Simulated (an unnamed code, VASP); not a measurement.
C: VASP beside the unnamed code

The input INCAR:

```
SYSTEM = C
PREC = Accurate
ENCUT = 520
EDIFF = 1E-6
ISMEAR = 0
SIGMA = 0.1
LREAL = .FALSE.
LASPH = .TRUE.
NELM = 60
ALGO = Normal
ISIF = 2
LWAVE = .FALSE.
LCHARG = .TRUE.
GGA = PE
LELF = .TRUE.
LVHAR = .TRUE.
NBANDS = 36
```

The input KPOINTS:

```
Automatic mesh
0
G
  4 4 4
  0 0 0
```

File POSCAR:

```
C
1.0
    4.2095714900      0.0000000000      0.0000000000
    0.0000000000      3.8245575600      0.0000000000
    0.0000000000      0.0000000000      4.5901081200
C
12
Direct
    0.3325590500      0.0000000000      0.0000000000
    0.1674409500      0.0000000000      0.5000000000
    0.6674409500      0.0000000000      0.0000000000
    0.8325590500      0.0000000000      0.5000000000
    0.6785438200      0.6424874100      0.1059018100
    0.8214561800      0.3575125900      0.6059018100
    0.8214561800      0.6424874100      0.3940981900
    0.6785438200      0.3575125900      0.8940981900
    0.3214561800      0.3575125900      0.8940981900
    0.1785438200      0.6424874100      0.3940981900
    0.1785438200      0.3575125900      0.6059018100
    0.3214561800      0.6424874100      0.1059018100
```

Input for the unnamed code:

```yaml
crystal:
  lattice:
    - [4.20957149, 0.0, 0.0]
    - [0.0, 3.82455756, 0.0]
    - [0.0, 0.0, 4.59010812]
  atoms:
    - { symbol: C, position: [0.33255905, 0.0, 0.0] }
    - { symbol: C, position: [0.16744095, 0.0, 0.5] }
    - { symbol: C, position: [0.66744095, 0.0, 0.0] }
    - { symbol: C, position: [0.83255905, 0.0, 0.5] }
    - { symbol: C, position: [0.67854382, 0.64248741, 0.10590181] }
    - { symbol: C, position: [0.82145618, 0.35751259, 0.60590181] }
    - { symbol: C, position: [0.82145618, 0.64248741, 0.39409819] }
    - { symbol: C, position: [0.67854382, 0.35751259, 0.89409819] }
    - { symbol: C, position: [0.32145618, 0.35751259, 0.89409819] }
    - { symbol: C, position: [0.17854382, 0.64248741, 0.39409819] }
    - { symbol: C, position: [0.17854382, 0.35751259, 0.60590181] }
    - { symbol: C, position: [0.32145618, 0.64248741, 0.10590181] }
basis:
  ecutwfc: 420
kpoints:
  mp_grid: { grid: [4, 4, 4] }
hamiltonian:
  xc: pbe
scf:
  occupations: { method: gaussian, width: 0.1 }
  lower_state_search: "off"
output:
  forces: true
  stress: true
  eigenvalues: true
```

Alike in both runs: task single point; functional PBE; k mesh 4 × 4 × 4; occupations gaussian, width 0.1 eV; no spin polarisation.

|  | VASP | unnamed code |
| --- | --- | --- |
| version | VASP 6.6.1 | unnamed code |
| potentials or method | VASP PAW PBE potentials, release 64 (C) | scalar-relativistic, plane waves, PAW |
| plane-wave cutoff (eV) | 520 | 420 |
| valence electrons in the cell | 48 | 48 |

The unnamed code gave:

* gap on the k mesh at the Fermi level (eV): 0.38
* least direct gap on the mesh (eV): 0.90
* rms of the force components (eV/Å): 1.672

Which values does VASP return?

gap on the k mesh at the Fermi level (eV): 0.38; least direct gap on the mesh (eV): 0.91; rms of the force components (eV/Å): 1.661.

Atom by atom the forces differ by 0.042 eV/Å (rms over components).

How long it took:

|  | VASP | unnamed code |
| --- | --- | --- |
| wall time | not given | 1.2 s |
| run on | 1 core | 1 thread |
| processor | AMD EPYC 7R13 (Zen 3) | AMD EPYC 9R45 (Zen 5) |
| launch command | `mpirun -np 1 vasp_std > vasp.out` | `dft run input.yaml --threads 1 --pin off --max-ram 2560MiB --backend cpu --events-out ev --progress --plain --runs-dir out` |

Each time is that of a single run on a host shared with other jobs, which can slow it. A time includes anything else that the run computed. The unnamed code was a development build. These times show the scale of the cost.
